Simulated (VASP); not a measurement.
## WS2: electric field gradients with PBEsol

Crystal: WS2.

```
W S
1.0
     1.59479    0.92075    6.16333
    -1.59479    0.92075    6.16333
     0.00000   -1.84151    6.16333
W S
1 2
Cartesian
  0.0000 0.0000 0.0000
  0.0000 0.0000 13.8730
  0.0000 0.0000 10.7427
```

This cell differs from its parent crystal: equal xx and yy strain of +1 %.

- Program: VASP 6.6.1
- Task: electric field gradients
- Functional: PBEsol
- Potentials or basis: VASP PAW PBE potentials, release 64 (W_sv, S)
- Cutoff: 400 eV
- k mesh: 15 × 15 × 15
- Occupations: fermi-dirac, width 0.03 eV
- Spin: no spin polarisation
- Dipole correction: no
- Further INCAR settings: ALGO = Normal; EDIFF = 1e-08; NBANDS = 20

```yaml
Pressure: -3.6 GPa
Largest_force: 0.574 eV/Å
Band_gap_on_the_k_mesh: 1.02 eV (least direct gap 1.78 eV)
Largest_electric_field_gradient_by_atom: W -155.0; S -49.5, -42.0 V/Å²
```

Forces in eV/Å, atoms in the order of the input:
```
W    0.000  0.000 -0.574
S    0.000  0.000  0.019
S    0.000  0.000  0.554
```

Stress tensor (GPa, compression positive):
```
-4.44  0.00  0.00
 0.00 -4.44  0.00
 0.00  0.00 -1.91
```

Levels at points of the mesh, in eV from the valence-band top:
```tsv
k point	band 11	band 12	band 13	band 14	band 15	band 16
(0.00, 0.00, 0.00)	-2.35	-1.51	-1.15	2.08	2.08	2.45
```

Electric field gradients, principal values (V/Å²):
```csv
atom,least,middle,greatest (by size)
1 W,77.506,77.506,-155.013
2 S,24.771,24.771,-49.542
3 S,21.024,21.024,-42.048
```

Run time: 24 min on 1 thread of Oxide Virtual Turin-like Processor (shared host), peak memory 0.38 GiB.

Caveat: the cell differs from its parent crystal (equal xx and yy strain of +1 %); the cell stands under tension; without QUAD_EFG the Cq values of the log hold for a quadrupole moment of 1 mb, not for the nuclei; the PAW data sets were made with another functional, which shifts forces and pressure a little; spin-orbit coupling is left out, which moves the levels of the heavy elements. A k mesh can miss the band edges.
